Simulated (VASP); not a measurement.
A run of VASP 6.6.1:

INCAR

```
PREC     = Accurate       # precision mode
ENCUT    = 520            # plane-wave cutoff, eV
EDIFF    = 1E-6           # SCF threshold, eV
ISMEAR   = 0              # smearing method
SIGMA    = 0.05           # smearing width, eV
LREAL    = False          # projectors in reciprocal space
LASPH    = True           # aspherical terms in the spheres
NELM     = 300            # most SCF steps
ALGO     = All            # electronic algorithm
ISIF     = 2              # what is computed and relaxed
LWAVE    = False          # write WAVECAR
LCHARG   = False          # write CHGCAR
ISPIN    = 2              # spin polarisation
MAGMOM   = 1 0            # initial moments
LORBIT   = 11             # projections on sites
LMAXMIX  = 4              # l up to which the mixer works
LDAU     = True           # DFT+U
LDAUTYPE = 2            
LDAUL    = 2 -1           # shell
LDAUU    = 5 0            # U, eV
LDAUJ    = 0 0          
LDAUPRINT= 1            
GGA      = PE             # functional
NBANDS   = 21             # bands
GGA_COMPAT= False        
ISEARCH  = 1            
KPAR     = 4
```

KPOINTS

```
regular mesh
0
Gamma
  6 6 6
```

File POSCAR:

```
RuS
1.0
    3.0319028300      0.0000000000      0.0000000000
    0.0000000000      3.0319028300      0.0000000000
    0.0000000000      0.0000000000      3.0319028300
Ru S
1 1
Direct
    0.0000000000      0.0000000000      0.0000000000
    0.5000000000      0.5000000000      0.5000000000
```

Potentials or basis: VASP PAW PBE potentials, release 64 (Ru_pv, S).

Run with:

```bash
$ cat potpaw_PBE.64/Ru_pv/POTCAR potpaw_PBE.64/S/POTCAR > POTCAR
$ mpirun -np 4 vasp_std > vasp.out
```

Hardware: 4 MPI ranks on Intel(R) Xeon(R) Platinum 8259CL CPU @ 2.50GHz (Skylake/Cascade Lake), on a shared host.

Task: Estimate the wall time of this run.

Result: Wall time 45 s on 4 MPI ranks on Intel(R) Xeon(R) Platinum 8259CL CPU @ 2.50GHz (Skylake/Cascade Lake) (shared host), peak memory 0.16 GiB a rank. Counts: scf iterations 31, k points 20.
